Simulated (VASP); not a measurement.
# TiB (Fm-3m) in VASP: a series of runs

The runs below take TiB through single point, with PBE.

Everything below comes from runs of VASP 6.6.1. Logs are shortened: lines on timing, memory, paths and dates and some standing lists are left out, and cuts for length are marked.

**1. The cell of the first run**

It takes space group Fm-3m (No. 225, cubic). Conventional cell: a = 4.531 Å, b = 4.531 Å, c = 4.531 Å, α = 90.00°, β = 90.00°, γ = 90.00°. Ti (site symmetry m-3m) has 6 B at 2.27 Å within 3.0 Å. Within 3.0 Å of B (site symmetry m-3m) lie 6 Ti at 2.27 Å.

**2. Single point, PBE**

Contents of INCAR:

```
SYSTEM = TiB
ALGO = Normal
EDIFF = 1E-6
ENCUT = 500
GGA = PE
GGA_COMPAT = .False.
ISIF = 2
ISMEAR = -1
LASPH = .True.
LCHARG = .False.
LREAL = .False.
LWAVE = .False.
NBANDS = 14
NELM = 120
PREC = Accurate
SIGMA = 0.05
```

Contents of KPOINTS:

```
k-points
0
Gamma
  8 8 8
  0 0 0
```

Contents of POSCAR:

```
TiB
1.0
    0.0000000000      2.2656467615      2.2656467615
    2.2656467615      0.0000000000      2.2656467615
    2.2656467615      2.2656467615      0.0000000000
Ti B
1 1
Direct
    0.0000000000      0.0000000000      0.0000000000
    0.5000000000      0.5000000000      0.5000000000
```

Potentials or basis: VASP PAW PBE potentials, release 64 (Ti_sv, B).

Run with:

```
cat potpaw_PBE.64/Ti_sv/POTCAR potpaw_PBE.64/B/POTCAR > POTCAR
mpirun -np 1 vasp_std > vasp.out
```

OUTCAR:

```text
SYSTEM = TiB
   EDIFF = 1E-6
   ENCUT = 500
   GGA = PE
   ISIF = 2
   ISMEAR = -1
   LASPH = .True.
   LREAL = .False.
   NELM = 120
   PREC = Accurate

 ion  position               nearest neighbor table
   1  0.000  0.000  0.000-   2 2.27   2 2.27   2 2.27   2 2.27   2 2.27   2 2.27
   2  0.500  0.500  0.500-   1 2.27   1 2.27   1 2.27   1 2.27   1 2.27   1 2.27

  LATTYP: Found a face centered cubic cell.
 ALAT       =     4.5312935230

  Lattice vectors:

 A1 = (   0.0000000000,   2.2656467615,   2.2656467615)
 A2 = (   2.2656467615,   0.0000000000,   2.2656467615)
 A3 = (   2.2656467615,   2.2656467615,   0.0000000000)

Analysis of symmetry for initial positions (statically):
=====================================================================
 Subroutine PRICEL returns:
 Original cell was already a primitive cell.

 Routine SETGRP: Setting up the symmetry group for a
 face centered cubic supercell.

 Subroutine GETGRP returns: Found 48 space group operations
 (whereof 48 operations were pure point group operations)
 out of a pool of 48 trial point group operations.

The static configuration has the point symmetry O_h .

Analysis of symmetry for dynamics (positions and initial velocities):
=====================================================================
 Subroutine PRICEL returns:
 Original cell was already a primitive cell.

 Routine SETGRP: Setting up the symmetry group for a
 face centered cubic supercell.

 Subroutine GETGRP returns: Found 48 space group operations
 (whereof 48 operations were pure point group operations)
 out of a pool of 48 trial point group operations.

The dynamic configuration has the point symmetry O_h .

 Subroutine INISYM returns: Found 48 space group operations
 (whereof 48 operations are pure point group operations),
 and found     1 'primitive' translations

----------------------------------------------------------------------------------------

                                     Primitive cell

  volume of cell :      23.2598

  direct lattice vectors                    reciprocal lattice vectors
     0.000000000  2.265646762  2.265646762    -0.220687535  0.220687535  0.220687535
     2.265646762  0.000000000  2.265646762     0.220687535 -0.220687535  0.220687535
     2.265646762  2.265646762  0.000000000     0.220687535  0.220687535 -0.220687535

  length of vectors
     3.204108378  3.204108378  3.204108378     0.382242024  0.382242024  0.382242024

  position of ions in fractional coordinates (direct lattice)
     0.000000000  0.000000000  0.000000000
     0.500000000  0.500000000  0.500000000

  ion indices of the primitive-cell ions
   primitive index   ion index
                 1           1
                 2           2

----------------------------------------------------------------------------------------

 KPOINTS: k-points

Automatic generation of k-mesh.
 Grid dimensions read from file:
 generate k-points for:    8    8    8

 Generating k-lattice:

  Cartesian coordinates                     Fractional coordinates (reciprocal lattice)
    -0.027585942  0.027585942  0.027585942     0.125000000  0.000000000  0.000000000
     0.027585942 -0.027585942  0.027585942     0.000000000  0.125000000  0.000000000
     0.027585942  0.027585942 -0.027585942     0.000000000  0.000000000  0.125000000

  Length of vectors
     0.047780253  0.047780253  0.047780253

  Shift w.r.t. Gamma in fractional coordinates (k-lattice)
     0.000000000  0.000000000  0.000000000

 Subroutine IBZKPT returns following result:
 ===========================================

 Found     29 irreducible k-points:

 Following reciprocal coordinates:
            Coordinates               Weight
  0.000000  0.000000  0.000000      1.000000
  0.125000  0.000000  0.000000      8.000000
  0.250000  0.000000  0.000000      8.000000
  0.375000  0.000000  0.000000      8.000000
  0.500000  0.000000  0.000000      4.000000
  0.125000  0.125000  0.000000      6.000000
[... 16 lines left out ...]
  0.500000  0.250000  0.125000     48.000000
 -0.375000  0.250000  0.125000     24.000000
 [... further k-points ...]
   k-points           NKPTS =     29   k-points in BZ     NKDIM =     29   number of bands    NBANDS=     14
   number of dos      NEDOS =    301   number of ions     NIONS =      2
   total plane-waves  NPLWV =  13824
   dimension x,y,z NGX =    24 NGY =   24 NGZ =   24
   dimension x,y,z NGXF=    48 NGYF=   48 NGZF=   48
   ions per type =               1   1
   NGX,Y,Z   is equivalent  to a cutoff of  12.45, 12.45, 12.45 a.u.
   NGXF,Y,Z  is equivalent  to a cutoff of  24.90, 24.90, 24.90 a.u.
 SYSTEM =  TiB
   PREC   = accura    normal or accurate (medium, high low for compatibility)
   ISTART =      0    job   : 0-new  1-cont  2-samecut
   ICHARG =      2    charge: 1-file 2-atom 10-const
   ISPIN  =      1    spin polarized calculation?
   LNONCOLLINEAR =      F non collinear calculations
   LSORBIT =      F    spin-orbit coupling
   LASPH  =      T    aspherical Exc in radial PAW
   ENCUT  =  500.0 eV  36.75 Ry    6.06 a.u.   5.84  5.84  5.84*2*pi/ulx,y,z
   NELM   =    120;   NELMIN=  2; NELMDL= -5     # of ELM steps
   EDIFF  = 0.1E-05   stopping-criterion for ELM
   LREAL  =      F    real-space projection
   EDIFFG = 0.1E-04   stopping-criterion for IOM
   NSW    =      0    number of steps for IOM
   IBRION =     -1    ionic relax: 0-MD 1-quasi-New 2-CG
   NFREE  =      0    steps in history (QN), initial steepest desc. (CG)
   ISIF   =      2    stress and relaxation
   ISYM   =      2    0-nonsym 1-usesym 2-fastsym
   POTIM  = 0.5000    time-step for ionic-motion
   TEBEG  =    0.0;   TEEND  =   0.0 temperature during run
   PSTRESS=    0.0 pullay stress
   NELECT =      15.0000    total number of electrons
   NUPDOWN=      -1.0000    fix difference up-down
   EMIN   =  10.00;   EMAX   =-10.00  energy-range for DOS
   EFERMI =   0.00;   METHOD = LEGACY
   ISMEAR =    -1;   SIGMA  =   0.05  broadening in eV -4-tet -1-fermi 0-gaus
   EFERMI_NEDOS =   21; number of points for ismear=-14 and -15
   IALGO  =     38    algorithm
   IMIX   =      4    mixing-type and parameters
     AMIX     =   0.40;   BMIX     =  1.00
     AMIX_MAG =   1.60;   BMIX_MAG =  1.00
  volume/ion in A,a.u.               =      11.63        78.48
  Fermi-wavevector in a.u.,A,eV,Ry     =   1.414392  2.672813 27.218510  2.000504
  Thomas-Fermi vector in A             =   2.535939
   LORBIT       =      0    0 simple, 1 ext, 2 COOP (PROOUT), +10 PAW based schemes
   GGA     = PE    functional components
   LHFCALC =     F    Hartree Fock is set to
   AEXX    =    0.0000 exact exchange contribution
   IVDW    =     0    specifies the selected vdW correction
   LEPSILON=     F    determine dielectric tensor
   LRPA    =     F    only Hartree local field effects (RPA)
 non-spin polarized calculation
  energy-cutoff  :      500.00
  volume of cell :       23.26
 maximum number of plane-waves:       609
   NGX = 11   NGY = 11   NGZ = 11

 number of electron      15.0000003 magnetization

 Free energy of the ion-electron system (eV)
  ---------------------------------------------------
  ext. energy  EPLUGINS =         0.00000000
  ---------------------------------------------------
  free energy    TOTEN  =       -15.17906791 eV

  energy without entropy =      -15.16617748  energy(sigma->0) =      -15.17262269

 E-fermi :   7.2386     XC(G=0): -11.9259

 val. band max:        7.2066254933   @ k =   0.2500   0.0000   0.0000
 cond. band min:       7.2606353636   @ k =  -0.1250   0.1250   0.0000
 fundamental gap:      0.0540098703
 Fermi energy:         7.2385885928

 k-point     1 :       0.0000    0.0000    0.0000
  band No.  band energies     occupation
      1     -48.6308      2.00000
      2     -24.7481      2.00000
      3     -24.7481      2.00000
      4     -24.7481      2.00000
      5      -1.7957      2.00000
      6       8.6205      0.00000
      7       8.6205      0.00000
      8       8.6205      0.00000
      9       9.4556      0.00000
     10       9.4556      0.00000
     11      11.6472      0.00000
     12      11.6472      0.00000
     13      11.6472      0.00000
     14      20.8893      0.00000

 k-point     2 :       0.1250    0.0000    0.0000
  band No.  band energies     occupation
      1     -48.6248      2.00000
      2     -24.7938      2.00000
      3     -24.7530      2.00000
      4     -24.7530      2.00000
      5      -1.4524      2.00000
      6       7.9344      0.00000
      7       8.3149      0.00000
      8       8.3149      0.00000
      9       9.0728      0.00000
     10       9.0728      0.00000
     11      11.6492      0.00000
     12      12.7962      0.00000
     13      12.7962      0.00000
     14      20.7587      0.00000

 k-point     3 :       0.2500    0.0000    0.0000
  band No.  band energies     occupation
      1     -48.6106      2.00000
      2     -24.9029      2.00000
      3     -24.7649      2.00000
      4     -24.7649      2.00000
      5      -0.4819      2.00000
      6       6.3786      2.00000
      7       7.2066      1.30919
      8       7.2066      1.30917
      9       9.5882      0.00000
     10       9.5883      0.00000
     11      11.6645      0.00000
     12      14.5945      0.00000
     13      14.5945      0.00000
     14      19.3413      0.00000
[... 324 lines left out ...]
 k-point    23 :       0.5000    0.2500    0.1250
  band No.  band energies     occupation
      1     -48.5883      2.00000
      2     -24.9846      2.00000
      3     -24.8542      2.00000
      4     -24.7988      2.00000
      5       1.4030      2.00000
      6       4.6677      2.00000
      7       6.0546      2.00000
      8       6.7365      1.99991
      9       9.8762      0.00000
     10      10.8241      0.00000
     11      11.9116      0.00000
     12      13.5511      0.00000
     13      15.7049      0.00000
     14      19.6085      0.00000

 k-point    24 :      -0.3750    0.2500    0.1250
  band No.  band energies     occupation
      1     -48.5835      2.00000
      2     -25.0101      2.00000
      3     -24.8627      2.00000
      4     -24.8083      2.00000
      5       2.2215      2.00000
      6       3.9281      2.00000
      7       5.8515      2.00000
      8       6.5403      2.00000
      9      10.5033      0.00000
     10      10.6055      0.00000
     11      11.6149      0.00000
     12      14.7126      0.00000
     13      14.7654      0.00000
     14      19.0617      0.00000

 [... further k-points ...]

------------------------ aborting loop because EDIFF is reached ----------------------------------------

  FORCE on cell =-STRESS in cart. coord.  units (eV):
  Direction    XX          YY          ZZ          XY          YZ          ZX
  --------------------------------------------------------------------------------------
  -------------------------------------------------------------------------------------
  Total        0.0032107      0.0032107      0.0032107      0.0000000      0.0000000     -0.0000000
  in kB        0.2211578      0.2211578      0.2211578      0.0000000      0.0000000     -0.0000000
  external PRESSURE =       0.2211578 kB  Pullay stress =       0.0000000 kB

 VOLUME and BASIS-vectors are now :
 -----------------------------------------------------------------------------
  energy-cutoff  :      500.00
  volume of cell :       23.26
      direct lattice vectors                 reciprocal lattice vectors
     0.000000000  2.265646762  2.265646762    -0.220687535  0.220687535  0.220687535
     2.265646762  0.000000000  2.265646762     0.220687535 -0.220687535  0.220687535
     2.265646762  2.265646762  0.000000000     0.220687535  0.220687535 -0.220687535

 POSITION                                       TOTAL-FORCE (eV/Angst)
 -----------------------------------------------------------------------------------
      0.00000      0.00000      0.00000         0.000000     -0.000000     -0.000000
      2.26565      2.26565      2.26565        -0.000000      0.000000      0.000000
 -----------------------------------------------------------------------------------
    total drift:                                0.000000     -0.000000     -0.000000

  FREE ENERGIE OF THE ION-ELECTRON SYSTEM (eV)
  ---------------------------------------------------
  free  energy   TOTEN  =       -15.1790679074 eV

  energy  without entropy=      -15.1661774771  energy(sigma->0) =      -15.17262269
```

Wall time 4.5 s (1 thread of Intel Xeon 6975P-C (Granite Rapids), shared host); peak memory 0.13 GiB.

Results:

```yaml
Free_energy: -15.1791 eV
Pressure: 0.0 GPa
```

**3. Single point, PBE**

This run uses another cell than the first one, of 11.75 Å³/atom, 1.010 times its volume.

Contents of INCAR:

```
SYSTEM = TiB
PREC = Accurate
ENCUT = 500
EDIFF = 1E-6
ISMEAR = -1
SIGMA = 0.05
LREAL = .FALSE.
LASPH = .TRUE.
NELM = 120
ALGO = Normal
ISIF = 2
LWAVE = .FALSE.
LCHARG = .FALSE.
GGA = PE
NBANDS = 14
GGA_COMPAT = .FALSE.
```

Contents of KPOINTS:

```
regular mesh
0
G
  8 8 8
  0 0 0
```

Contents of POSCAR:

```
TiB
1.0
    0.0000000000      2.2731738824      2.2731738824
    2.2731738824      0.0000000000      2.2731738824
    2.2731738824      2.2731738824      0.0000000000
Ti B
1 1
Direct
    0.0000000000      0.0000000000      0.0000000000
    0.5000000000      0.5000000000      0.5000000000
```

Potentials or basis: VASP PAW PBE potentials, release 64 (Ti_sv, B).

Run with:

```
cat potpaw_PBE.64/Ti_sv/POTCAR potpaw_PBE.64/B/POTCAR > POTCAR
mpirun -np 1 vasp_std > vasp.out
```

Run time: 4.4 s. Hardware: 1 thread of Intel Xeon 6975P-C (Granite Rapids), shared host; peak memory 0.13 GiB.

It converged, with:

- Free energy: -15.1780 eV
- Pressure: -1.7 GPa

Levels at points of the mesh, in eV from the Fermi level:
| k point | band 6 | band 7 | band 8 | band 9 | band 10 | band 11 |
| --- | --- | --- | --- | --- | --- | --- |
| (0.00, 0.00, 0.00) | 1.37 | 1.37 | 1.37 | 2.19 | 2.19 | 4.37 |
| (0.50, 0.00, 0.00) | -4.21 | -1.07 | -1.07 | 3.32 | 3.32 | 4.62 |
| (0.50, 0.50, 0.00) | -1.98 | -0.66 | 2.04 | 2.04 | 3.04 | 3.80 |

**4. Single point, PBE**

This run uses another cell than the first one, of 11.51 Å³/atom, 0.990 times its volume.

Contents of INCAR:

```
SYSTEM = TiB
ALGO = Normal
EDIFF = 1E-6
ENCUT = 500
GGA = PE
GGA_COMPAT = .FALSE.
ISIF = 2
ISMEAR = -1
LASPH = .TRUE.
LCHARG = .FALSE.
LREAL = .FALSE.
LWAVE = .FALSE.
NBANDS = 14
NELM = 120
PREC = Accurate
SIGMA = 0.05
```

Contents of KPOINTS:

```
k-points
0
G
  9 9 9
  0 0 0
```

Contents of POSCAR:

```
TiB
1.0
    0.0000000000      2.2580692910      2.2580692910
    2.2580692910      0.0000000000      2.2580692910
    2.2580692910      2.2580692910      0.0000000000
Ti B
1 1
Direct
    0.0000000000      0.0000000000      0.0000000000
    0.5000000000      0.5000000000      0.5000000000
```

Run with:

```
cat potpaw_PBE.64/Ti_sv/POTCAR potpaw_PBE.64/B/POTCAR > POTCAR
mpirun -np 1 vasp_std > vasp.out
```

Run time: 4.3 s. Hardware: 1 thread of Intel Xeon 6975P-C (Granite Rapids), shared host; peak memory 0.13 GiB.

It converged, with:

```
Free energy : -15.1860 eV
Pressure    : 1.7 GPa
```

Levels at points of the mesh, in eV from the Fermi level:
```csv
k point,band 4,band 5,band 6,band 7,band 8,band 9,band 10,band 11
"(0.00, 0.00, 0.00)",-31.86,-8.97,1.49,1.49,1.49,2.34,2.34,4.54
```

**5. Overview**

```csv
cell,k mesh,gap on the mesh (eV),pressure (GPa)
"a = 3.204 Å, angles 60.0°, 2 atoms",8 × 8 × 8,none,0.0
"a = 3.215 Å, angles 60.0°, 2 atoms",8 × 8 × 8,none,-1.7
"a = 3.193 Å, angles 60.0°, 2 atoms",9 × 9 × 9,none,1.7
```

Alike in all rows: task single point; level PBE; potentials or basis VASP PAW PBE potentials, release 64 (Ti_sv, B); no spin polarisation; cutoff (eV) 500; smearing fermi-dirac 0.05 eV.

Absolute energies hang on the potentials; compare differences alone.
